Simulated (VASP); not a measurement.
**ZnSe7: single point with PBE**

The system is ZnSe7.

```
Zn Se
1.0
     0.00000    4.35694    4.35694
     4.35694    0.00000    4.35694
     4.35694    4.35694    0.00000
Zn Se
1 7
Direct
  0.00000 0.00000 0.00000
  0.50000 0.00000 0.00000
  0.00000 0.50000 0.50000
  0.00000 0.50000 0.00000
  0.50000 0.00000 0.50000
  0.00000 0.00000 0.50000
  0.50000 0.50000 0.00000
  0.50000 0.50000 0.50000
```

The cell was generated, and may not be a known phase.

* Program: VASP 6.6.1
* Task: single point
* Functional: PBE
* Potentials or basis: VASP PAW PBE potentials, release 64 (Zn, Se)
* Cutoff: 500 eV
* k mesh: 3 × 3 × 3
* Occupations: gaussian, width 0.2 eV
* Spin: no spin polarisation

```
Pressure               : 0.0 GPa
Band gap on the k mesh : zero (bands 27 and 28 overlap by 1.64 eV)
```

Levels at points of the mesh, in eV from the Fermi level:
```
           k point  band 24  band 25  band 26  band 27  band 28  band 29
(0.00, 0.00, 0.00)    -0.12    -0.12    -0.12     1.70     1.70     1.76
```

Run time: 56 s on 1 thread of Intel Xeon 8481C, with other jobs on the host, peak memory 0.31 GiB.

Caveat: the k points lie up to 0.42 Å⁻¹ apart, too coarse for converged energies and pressures of a metal.
